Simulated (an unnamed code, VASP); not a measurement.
**Two plane-wave programs on Ru**

```
Ru
1.0
     3.98814    0.00000    0.00000
    -1.99407    3.45383    0.00000
     0.00000    0.00000    5.52572
Ru
4
Direct
  0.66667 0.33333 0.04126
  0.33333 0.66667 0.54126
  0.66667 0.33333 0.45874
  0.33333 0.66667 0.95874
```

Alike in both runs: task relaxation of cell and atoms; functional PBEsol; k mesh 12 × 12 × 8; occupations gaussian, width 0.1 eV; no spin polarisation.

|  | VASP | unnamed code |
| --- | --- | --- |
| version | VASP 6.6.1 | unnamed code |
| potentials or method | VASP PAW PBE potentials, release 64 (Ru_pv) | scalar-relativistic, plane waves, PAW |
| plane-wave cutoff (eV) | 600 | 420 |
| valence electrons in the cell | 56 | 64 |

The unnamed code gave:

```
gap on the k mesh at the Fermi level, each at its own relaxed structure (eV)  : none
relaxed volume (Å³/atom)                                                      : 18.96
relaxed length of the cell vector where the two differ most in proportion (Å) : 3.996
```

**Question.** Estimate VASP's values.

**Answer.** gap on the k mesh at the Fermi level, each at its own relaxed structure (eV): none; relaxed volume (Å³/atom): 18.97; relaxed length of the cell vector where the two differ most in proportion (Å): 3.998.

VASP's potentials were made for PBE, not for PBEsol. A gap of «none» marks a metal or a gap that the smearing closes. VASP's potentials hold 56 valence electrons a cell and the unnamed code's 64, so a difference there can come from the potentials and not from the codes.

Time and hardware:

|  | VASP | unnamed code |
| --- | --- | --- |
| wall time | not given | 73 s |
| run on | 1 core | 1 thread |
| processor | Intel Xeon 6975P-C (Granite Rapids) | Intel Xeon Platinum 8175M (Skylake/Cascade Lake) |
| launch command | `mpirun -np 1 vasp_std > vasp.out` | `dft run input.yaml --threads 1 --pin off --max-ram 2560MiB --backend cpu --events-out ev --progress --plain --runs-dir out` |

Each time is that of a single run on a shared host, so it is rough. The unnamed code's time covers its whole relaxation, of 5 steps. The unnamed code was a development build.
